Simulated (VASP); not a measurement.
Write the native input for VASP 6.6.1 that does the following.

```yaml
Task: electric field gradients
Functional: PBE
Potentials_or_basis: VASP PAW PBE potentials, release 64 (Ge_d)
Cutoff: 410 eV
k_mesh: 10 × 10 × 10
Occupations: fermi-dirac, width 0.05 eV
Spin: no spin polarisation
Dipole_correction: no
Further_INCAR_settings: ALGO = Normal; EDIFF = 1e-08; NBANDS = 21
```

The structure of Ge lies in POSCAR:

```
Ge
1.0
    0.0000000000      2.8287700000      2.8004823000
    2.8287700000      0.0000000000      2.8004823000
    2.8287700000      2.8287700000      0.0000000000
Ge
2
Direct
    0.5000000000      0.5000000000      0.5000000000
    0.7500000000      0.7500000000      0.7500000000
```

This cell differs from its parent crystal: zz strain of -1 %.

The input as run:

INCAR

```
SYSTEM = Ge
PREC = Accurate
ENCUT = 410
EDIFF = 1E-8
ISMEAR = -1
SIGMA = 0.05
LREAL = .FALSE.
LASPH = .TRUE.
NELM = 120
ALGO = Normal
ISIF = 2
LWAVE = .FALSE.
LCHARG = .FALSE.
GGA = PE
LEFG = .TRUE.
NBANDS = 21
GGA_COMPAT = .FALSE.
```

KPOINTS

```
regular mesh
0
G
  10 10 10
  0 0 0
```

Potentials or basis: VASP PAW PBE potentials, release 64 (Ge_d).

The run is started by

```console
$ cat potpaw_PBE.64/Ge_d/POTCAR > POTCAR
$ mpirun -np 1 vasp_std > vasp.out
```

It gave:

```json
{
 "Pressure": "4.0 GPa",
 "Band gap on the k mesh": "0.08 eV",
 "Largest electric field gradient by atom": "Ge +0.4 V/Å²"
}
```

Caveat: the cell differs from its parent crystal (zz strain of -1 %); the cell stands under pressure; without QUAD_EFG the Cq values of the log hold for a quadrupole moment of 1 mb, not for the nuclei.

It took 73 s on 1 thread of Intel Xeon 8259CL, with other jobs on the host, peak memory 0.19 GiB.
